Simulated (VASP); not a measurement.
# Au (Fm-3m) in VASP: settings compared

Aim: see how the results for Au move with the level of theory and the settings. Levels: revPBE, PBE. Tasks: single point.

All numbers are computed with VASP 6.6.1; they aren't measurements. Logs are shortened: lines on timing, memory, paths and dates and some standing lists are left out, and cuts for length are marked.

## (1) The cell of the first run

It takes space group Fm-3m (No. 225, cubic). The conventional cell has a = 4.186 Å, b = 4.186 Å, c = 4.186 Å, α = 90.00°, β = 90.00°, γ = 90.00°. Au (site symmetry m-3m) has 12 Au at 2.96 Å within 3.9 Å.

## (2) Single point, revPBE

The input, INCAR:

```
SYSTEM = Au
  PREC = Accurate
  ENCUT = 500
  EDIFF = 1E-6
  ISMEAR = -1
  SIGMA = 0.05
  LREAL = .FALSE.
  LASPH = .TRUE.
  NELM = 120
  ALGO = Normal
  ISIF = 2
  LWAVE = .FALSE.
  LCHARG = .TRUE.
  GGA = RE
  LELF = .TRUE.
  LVHAR = .TRUE.
  NBANDS = 12
  GGA_COMPAT = .FALSE.
```

The input, KPOINTS:

```
regular mesh
0
G
  18 18 18
  0 0 0
```

The input, POSCAR:

```
Au
1.0
    0.0000000000      2.0931625213      2.0931625213
    2.0931625213      0.0000000000      2.0931625213
    2.0931625213      2.0931625213      0.0000000000
Au
1
Direct
    0.0000000000      0.0000000000      0.0000000000
```

Potentials or basis: VASP PAW PBE potentials, release 64 (Au).

Command:

```
$ cat potpaw_PBE.64/Au/POTCAR > POTCAR
$ mpirun -np 1 vasp_std > vasp.out
```

OUTCAR:

```text
SYSTEM = Au
   PREC = Accurate
   ENCUT = 500
   EDIFF = 1E-6
   ISMEAR = -1
   LREAL = .FALSE.
   LASPH = .TRUE.
   NELM = 120
   ISIF = 2
   GGA = RE

 ion  position               nearest neighbor table
   1  0.000  0.000  0.000-

  LATTYP: Found a face centered cubic cell.
 ALAT       =     4.1863250426

  Lattice vectors:

 A1 = (   0.0000000000,   2.0931625213,   2.0931625213)
 A2 = (   2.0931625213,   0.0000000000,   2.0931625213)
 A3 = (   2.0931625213,   2.0931625213,   0.0000000000)

Analysis of symmetry for initial positions (statically):
=====================================================================
 Subroutine PRICEL returns:
 Original cell was already a primitive cell.

 Routine SETGRP: Setting up the symmetry group for a
 face centered cubic supercell.

 Subroutine GETGRP returns: Found 48 space group operations
 (whereof 48 operations were pure point group operations)
 out of a pool of 48 trial point group operations.

The static configuration has the point symmetry O_h .

Analysis of symmetry for dynamics (positions and initial velocities):
=====================================================================
 Subroutine PRICEL returns:
 Original cell was already a primitive cell.

 Routine SETGRP: Setting up the symmetry group for a
 face centered cubic supercell.

 Subroutine GETGRP returns: Found 48 space group operations
 (whereof 48 operations were pure point group operations)
 out of a pool of 48 trial point group operations.

The dynamic configuration has the point symmetry O_h .

 Subroutine INISYM returns: Found 48 space group operations
 (whereof 48 operations are pure point group operations),
 and found     1 'primitive' translations

----------------------------------------------------------------------------------------

                                     Primitive cell

  volume of cell :      18.3417

  direct lattice vectors                    reciprocal lattice vectors
     0.000000000  2.093162521  2.093162521    -0.238872995  0.238872995  0.238872995
     2.093162521  0.000000000  2.093162521     0.238872995 -0.238872995  0.238872995
     2.093162521  2.093162521  0.000000000     0.238872995  0.238872995 -0.238872995

  length of vectors
     2.960178826  2.960178826  2.960178826     0.413740163  0.413740163  0.413740163

  position of ions in fractional coordinates (direct lattice)
     0.000000000  0.000000000  0.000000000

  ion indices of the primitive-cell ions
   primitive index   ion index
                 1           1

----------------------------------------------------------------------------------------

 KPOINTS: regular mesh

Automatic generation of k-mesh.
 Grid dimensions read from file:
 generate k-points for:   18   18   18

 Generating k-lattice:

  Cartesian coordinates                     Fractional coordinates (reciprocal lattice)
    -0.013270722  0.013270722  0.013270722     0.055555556  0.000000000  0.000000000
     0.013270722 -0.013270722  0.013270722     0.000000000  0.055555556  0.000000000
     0.013270722  0.013270722 -0.013270722     0.000000000  0.000000000  0.055555556

  Length of vectors
     0.022985565  0.022985565  0.022985565

  Shift w.r.t. Gamma in fractional coordinates (k-lattice)
     0.000000000  0.000000000  0.000000000

 Subroutine IBZKPT returns following result:
 ===========================================

 Found    195 irreducible k-points:

 Following reciprocal coordinates:
            Coordinates               Weight
  0.000000  0.000000  0.000000      1.000000
  0.055556  0.000000  0.000000      8.000000
  0.111111  0.000000  0.000000      8.000000
  0.166667  0.000000  0.000000      8.000000
  0.222222  0.000000  0.000000      8.000000
  0.277778  0.000000  0.000000      8.000000
[... 16 lines left out ...]
 -0.277778  0.055556  0.000000     24.000000
 -0.222222  0.055556  0.000000     24.000000
 [... further k-points ...]
   k-points           NKPTS =    195   k-points in BZ     NKDIM =    195   number of bands    NBANDS=     12
   number of dos      NEDOS =    301   number of ions     NIONS =      1
   total plane-waves  NPLWV =  13824
   dimension x,y,z NGX =    24 NGY =   24 NGZ =   24
   dimension x,y,z NGXF=    48 NGYF=   48 NGZF=   48
   ions per type =               1
   NGX,Y,Z   is equivalent  to a cutoff of  13.48, 13.48, 13.48 a.u.
   NGXF,Y,Z  is equivalent  to a cutoff of  26.96, 26.96, 26.96 a.u.
 SYSTEM =  Au
   PREC   = accura    normal or accurate (medium, high low for compatibility)
   ISTART =      0    job   : 0-new  1-cont  2-samecut
   ICHARG =      2    charge: 1-file 2-atom 10-const
   ISPIN  =      1    spin polarized calculation?
   LNONCOLLINEAR =      F non collinear calculations
   LSORBIT =      F    spin-orbit coupling
   LASPH  =      T    aspherical Exc in radial PAW
   ENCUT  =  500.0 eV  36.75 Ry    6.06 a.u.   5.40  5.40  5.40*2*pi/ulx,y,z
   NELM   =    120;   NELMIN=  2; NELMDL= -5     # of ELM steps
   EDIFF  = 0.1E-05   stopping-criterion for ELM
   LREAL  =      F    real-space projection
   EDIFFG = 0.1E-04   stopping-criterion for IOM
   NSW    =      0    number of steps for IOM
   IBRION =     -1    ionic relax: 0-MD 1-quasi-New 2-CG
   NFREE  =      0    steps in history (QN), initial steepest desc. (CG)
   ISIF   =      2    stress and relaxation
   ISYM   =      2    0-nonsym 1-usesym 2-fastsym
   POTIM  = 0.5000    time-step for ionic-motion
   TEBEG  =    0.0;   TEEND  =   0.0 temperature during run
   PSTRESS=    0.0 pullay stress
   NELECT =      11.0000    total number of electrons
   NUPDOWN=      -1.0000    fix difference up-down
   EMIN   =  10.00;   EMAX   =-10.00  energy-range for DOS
   EFERMI =   0.00;   METHOD = LEGACY
   ISMEAR =    -1;   SIGMA  =   0.05  broadening in eV -4-tet -1-fermi 0-gaus
   EFERMI_NEDOS =   21; number of points for ismear=-14 and -15
   IALGO  =     38    algorithm
   IMIX   =      4    mixing-type and parameters
     AMIX     =   0.40;   BMIX     =  1.00
     AMIX_MAG =   1.60;   BMIX_MAG =  1.00
  volume/ion in A,a.u.               =      18.34       123.78
  Fermi-wavevector in a.u.,A,eV,Ry     =   1.380573  2.608905 25.932465  1.905982
  Thomas-Fermi vector in A             =   2.505438
   LORBIT       =      0    0 simple, 1 ext, 2 COOP (PROOUT), +10 PAW based schemes
   GGA     = RE    functional components
   LHFCALC =     F    Hartree Fock is set to
   AEXX    =    0.0000 exact exchange contribution
   IVDW    =     0    specifies the selected vdW correction
   LEPSILON=     F    determine dielectric tensor
   LRPA    =     F    only Hartree local field effects (RPA)
 non-spin polarized calculation
  energy-cutoff  :      500.00
  volume of cell :       18.34
 maximum number of plane-waves:       486
 NGX is ok and might be reduce to    24

 number of electron      11.0000000 magnetization

 Free energy of the ion-electron system (eV)
  ---------------------------------------------------
  ext. energy  EPLUGINS =         0.00000000
  ---------------------------------------------------
  free energy    TOTEN  =        -2.73892584 eV

  energy without entropy =       -2.73683450  energy(sigma->0) =       -2.73788017

 E-fermi :   8.3276     XC(G=0): -12.2126

 val. band max:        8.3019789922   @ k =   0.5000   0.2778   0.1111
 cond. band min:       8.3636185280   @ k =   0.5000   0.1667   0.0556
 fundamental gap:      0.0616395358
 Fermi energy:         8.3275825302

 k-point     1 :       0.0000    0.0000    0.0000
  band No.  band energies     occupation
      1      -0.7017      2.00000
      2       4.0536      2.00000
      3       4.0536      2.00000
      4       4.0536      2.00000
      5       5.3770      2.00000
      6       5.3770      2.00000
      7      22.9628      0.00000
      8      26.5608      0.00000
      9      26.5608      0.00000
     10      26.5608      0.00000
     11      31.2190      0.00000
     12      35.1143      0.00000

 k-point     2 :       0.0556    0.0000    0.0000
  band No.  band energies     occupation
      1      -0.6007      2.00000
      2       4.0232      2.00000
      3       4.0868      2.00000
      4       4.0868      2.00000
      5       5.3625      2.00000
      6       5.3625      2.00000
      7      23.0683      0.00000
      8      25.8406      0.00000
      9      26.6660      0.00000
     10      26.6660      0.00000
     11      31.7636      0.00000
     12      33.9256      0.00000

 k-point     3 :       0.1111    0.0000    0.0000
  band No.  band energies     occupation
      1      -0.3054      2.00000
      2       3.9468      2.00000
      3       4.1736      2.00000
      4       4.1736      2.00000
      5       5.3336      2.00000
      6       5.3336      2.00000
      7      23.2471      0.00000
      8      24.4007      0.00000
      9      26.9569      0.00000
     10      26.9569      0.00000
     11      31.2816      0.00000
     12      33.3269      0.00000
[... 286 lines left out ...]
 k-point    23 :      -0.2778    0.0556    0.0000
  band No.  band energies     occupation
      1       1.4585      2.00000
      2       4.1215      2.00000
      3       4.2926      2.00000
      4       4.3053      2.00000
      5       5.5525      2.00000
      6       6.0221      2.00000
      7      17.3257      0.00000
      8      23.4659      0.00000
      9      25.6147      0.00000
     10      28.0404      0.00000
     11      29.4290      0.00000
     12      30.7595      0.00000

 k-point    24 :      -0.2222    0.0556    0.0000
  band No.  band energies     occupation
      1       0.9886      2.00000
      2       3.8409      2.00000
      3       4.3276      2.00000
      4       4.3574      2.00000
      5       5.3040      2.00000
      6       5.7256      2.00000
      7      19.4895      0.00000
      8      23.8088      0.00000
      9      26.2184      0.00000
     10      28.6968      0.00000
     11      28.9189      0.00000
     12      30.5159      0.00000

 [... further k-points ...]

------------------------ aborting loop because EDIFF is reached ----------------------------------------

  FORCE on cell =-STRESS in cart. coord.  units (eV):
  Direction    XX          YY          ZZ          XY          YZ          ZX
  --------------------------------------------------------------------------------------
  -------------------------------------------------------------------------------------
  Total       -0.0250096     -0.0250096     -0.0250096      0.0000000     -0.0000000     -0.0000000
  in kB       -2.1846299     -2.1846299     -2.1846299      0.0000000     -0.0000000     -0.0000000
  external PRESSURE =      -2.1846299 kB  Pullay stress =       0.0000000 kB

 VOLUME and BASIS-vectors are now :
 -----------------------------------------------------------------------------
  energy-cutoff  :      500.00
  volume of cell :       18.34
      direct lattice vectors                 reciprocal lattice vectors
     0.000000000  2.093162521  2.093162521    -0.238872995  0.238872995  0.238872995
     2.093162521  0.000000000  2.093162521     0.238872995 -0.238872995  0.238872995
     2.093162521  2.093162521  0.000000000     0.238872995  0.238872995 -0.238872995

 POSITION                                       TOTAL-FORCE (eV/Angst)
 -----------------------------------------------------------------------------------
      0.00000      0.00000      0.00000         0.000000      0.000000      0.000000
 -----------------------------------------------------------------------------------
    total drift:                                0.000000     -0.000000     -0.000000

  FREE ENERGIE OF THE ION-ELECTRON SYSTEM (eV)
  ---------------------------------------------------
  free  energy   TOTEN  =        -2.7389258369 eV

  energy  without entropy=       -2.7368345018  energy(sigma->0) =       -2.73788017
```

Wall time 20 s (1 thread of Intel Xeon 8481C, shared host); peak memory 0.17 GiB.

What came out:

- Free energy: -2.7389 eV
- Pressure: -0.2 GPa
- Band gap on the k mesh: zero (an odd number of electrons rules out a gap without spin polarisation)

Caveat: the PAW data sets were made with another functional, which shifts forces and pressure a little; spin-orbit coupling is left out, which moves the levels of the heavy elements.

## (3) Single point, PBE

This run uses another cell than the first one, of 17.97 Å³/atom.

The input, INCAR:

```
SYSTEM = Au
ALGO     = Normal         ! electronic algorithm
EDIFF    = 1E-6           ! SCF threshold, eV
ENCUT    = 500            ! plane-wave cutoff, eV
GGA      = PE             ! functional
GGA_COMPAT= .FALSE.      
ISIF     = 2              ! what is computed and relaxed
ISMEAR   = -1             ! smearing method
LASPH    = .TRUE.         ! aspherical terms in the spheres
LCHARG   = .TRUE.         ! write CHGCAR
LELF     = .TRUE.         ! ELF
LREAL    = .FALSE.        ! projectors in reciprocal space
LVHAR    = .TRUE.       
LWAVE    = .FALSE.        ! write WAVECAR
NBANDS   = 12             ! bands
NELM     = 120            ! most SCF steps
PREC     = Accurate       ! precision mode
SIGMA    = 0.05           ! smearing width, eV
```

The input, KPOINTS:

```
k-points
0
G
  18 18 18
  0 0 0
```

The input, POSCAR:

```
Au
1.0
    0.0000000000      2.0789639817      2.0789639817
    2.0789639817      0.0000000000      2.0789639817
    2.0789639817      2.0789639817      0.0000000000
Au
1
Direct
    0.0000000000      0.0000000000      0.0000000000
```

Potentials or basis: VASP PAW PBE potentials, release 64 (Au).

Command:

```
$ cat potpaw_PBE.64/Au/POTCAR > POTCAR
$ mpirun -np 1 vasp_std > vasp.out
```

OUTCAR:

```text
SYSTEM = Au
   EDIFF = 1E-6
   ENCUT = 500
   GGA = PE
   ISIF = 2
   ISMEAR = -1
   LASPH = .TRUE.
   LREAL = .FALSE.
   NELM = 120
   PREC = Accurate

 ion  position               nearest neighbor table
   1  0.000  0.000  0.000-

  LATTYP: Found a face centered cubic cell.
 ALAT       =     4.1579279634

  Lattice vectors:

 A1 = (   0.0000000000,   2.0789639817,   2.0789639817)
 A2 = (   2.0789639817,   0.0000000000,   2.0789639817)
[... 539 lines left out ...]
     12      30.9420      0.00000

 [... further k-points ...]

------------------------ aborting loop because EDIFF is reached ----------------------------------------

  FORCE on cell =-STRESS in cart. coord.  units (eV):
  Direction    XX          YY          ZZ          XY          YZ          ZX
  --------------------------------------------------------------------------------------
  -------------------------------------------------------------------------------------
  Total       -0.0260413     -0.0260413     -0.0260413      0.0000000      0.0000000      0.0000000
  in kB       -2.3216786     -2.3216786     -2.3216786      0.0000000      0.0000000      0.0000000
  external PRESSURE =      -2.3216786 kB  Pullay stress =       0.0000000 kB

 VOLUME and BASIS-vectors are now :
 -----------------------------------------------------------------------------
  energy-cutoff  :      500.00
  volume of cell :       17.97
      direct lattice vectors                 reciprocal lattice vectors
     0.000000000  2.078963982  2.078963982    -0.240504407  0.240504407  0.240504407
     2.078963982  0.000000000  2.078963982     0.240504407 -0.240504407  0.240504407
     2.078963982  2.078963982  0.000000000     0.240504407  0.240504407 -0.240504407

 POSITION                                       TOTAL-FORCE (eV/Angst)
 -----------------------------------------------------------------------------------
      0.00000      0.00000      0.00000         0.000000      0.000000      0.000000
 -----------------------------------------------------------------------------------
    total drift:                               -0.000000      0.000000      0.000000

  FREE ENERGIE OF THE ION-ELECTRON SYSTEM (eV)
  ---------------------------------------------------
  free  energy   TOTEN  =        -3.2227977642 eV

  energy  without entropy=       -3.2207123986  energy(sigma->0) =       -3.22175508
```

OSZICAR:

```text
N       E                     dE             d eps       ncg     rms          rms(c)
DAV:   1     0.468563297753E+02    0.46856E+02   -0.54181E+03  4992   0.782E+02
DAV:   2    -0.285059496583E+01   -0.49707E+02   -0.46818E+02  5476   0.179E+02
DAV:   3    -0.348232370667E+01   -0.63173E+00   -0.63058E+00  5672   0.196E+01
DAV:   4    -0.348455132459E+01   -0.22276E-02   -0.22275E-02  5580   0.134E+00
DAV:   5    -0.348456879340E+01   -0.17469E-04   -0.17468E-04  5748   0.114E-01    0.796E+00
DAV:   6    -0.324012654673E+01    0.24444E+00   -0.69239E-01  5076   0.664E+00    0.519E+00
DAV:   7    -0.322462970082E+01    0.15497E-01   -0.53752E-02  5600   0.187E+00    0.262E+00
DAV:   8    -0.322280381868E+01    0.18259E-02   -0.10970E-03  5168   0.274E-01    0.234E-01
DAV:   9    -0.322279183081E+01    0.11988E-04   -0.74824E-06  5704   0.228E-02    0.216E-02
DAV:  10    -0.322279783972E+01   -0.60089E-05   -0.32646E-06  5524   0.177E-02    0.241E-03
DAV:  11    -0.322279776419E+01    0.75537E-07   -0.71234E-08  2944   0.206E-03
   1 F= -.32227978E+01 E0= -.32217551E+01  d E =-.208537E-02
```

stdout:

```text
POSCAR found type information on POSCAR Au
 POSCAR found :  1 types and       1 ions
 scaLAPACK will be used
 LDA part: xc-table for (Slater+PW92), standard interpolation
 POSCAR, INCAR and KPOINTS ok, starting setup
 FFT: planning ... GRIDC
 FFT: planning ... GRID_SOFT
 FFT: planning ... GRID
 WAVECAR not read
 entering main loop
```

Wall time 28 s (1 thread of Intel Xeon 8481C, shared host); peak memory 0.17 GiB.

What came out:

* Free energy: -3.2228 eV
* Pressure: -0.2 GPa
* Band gap on the k mesh: zero (an odd number of electrons rules out a gap without spin polarisation)

Caveat: spin-orbit coupling is left out, which moves the levels of the heavy elements.

The gap in the log of VASP goes by the Fermi energy; the results here count the filled bands.